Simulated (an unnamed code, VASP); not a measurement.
**B in VASP and in the unnamed code**

```
B
1.0
     5.25432    0.00000    0.00000
     0.00000    4.50981    0.00000
     0.00000    0.00000    3.02849
B
8
Cartesian
  2.1876 0.0000 2.2688
  0.4395 0.0000 2.2688
  3.0667 0.0000 0.7597
  4.8148 0.0000 0.7597
  0.0000 1.4512 0.0000
  2.6272 3.0586 0.0000
  0.0000 3.0586 0.0000
  2.6272 1.4512 0.0000
```

Alike in both runs: functional PBE; k mesh 8 × 8 × 12; occupations gaussian, width 0.1 eV; no spin polarisation.

The unnamed code relaxed the structure, and its values are those at the end. VASP's run is a single point on that final structure, the one shown.

|  | VASP | unnamed code |
| --- | --- | --- |
| version | VASP 6.6.1 | unnamed code |
| potentials or method | VASP PAW PBE potentials, release 64 (B) | scalar-relativistic, plane waves, PAW |
| plane-wave cutoff (eV) | 520 | 420 |
| valence electrons in the cell | 24 | 24 |

```tsv
	VASP	unnamed code	unnamed code less VASP
gap on the k mesh at the Fermi level (eV)	none	none	-
pressure (GPa)	0.0	0.0	-0.01
rms of the force components (eV/Å)	0.006	0.000	-0.0052
```

A gap of «none» marks a metal or a gap that the smearing closes. With one functional, cell and mesh, what is left measures potentials, basis and numerics.

Time and hardware:

|  | VASP | unnamed code |
| --- | --- | --- |
| wall time | not given | 97 s |
| run on | 1 core | 1 thread |
| processor | AMD EPYC 7R13 | Arm Neoverse V1 |
| launch command | `mpirun -np 1 vasp_std > vasp.out` | `dft run input.yaml --threads 1 --pin off --max-ram 2560MiB --backend cpu --events-out ev --progress --plain --runs-dir out` |

Each time is that of a single run on a host shared with other jobs, which can slow it. The unnamed code's time covers its whole relaxation, of 7 steps. The unnamed code was a development build. These times show the scale of the cost.
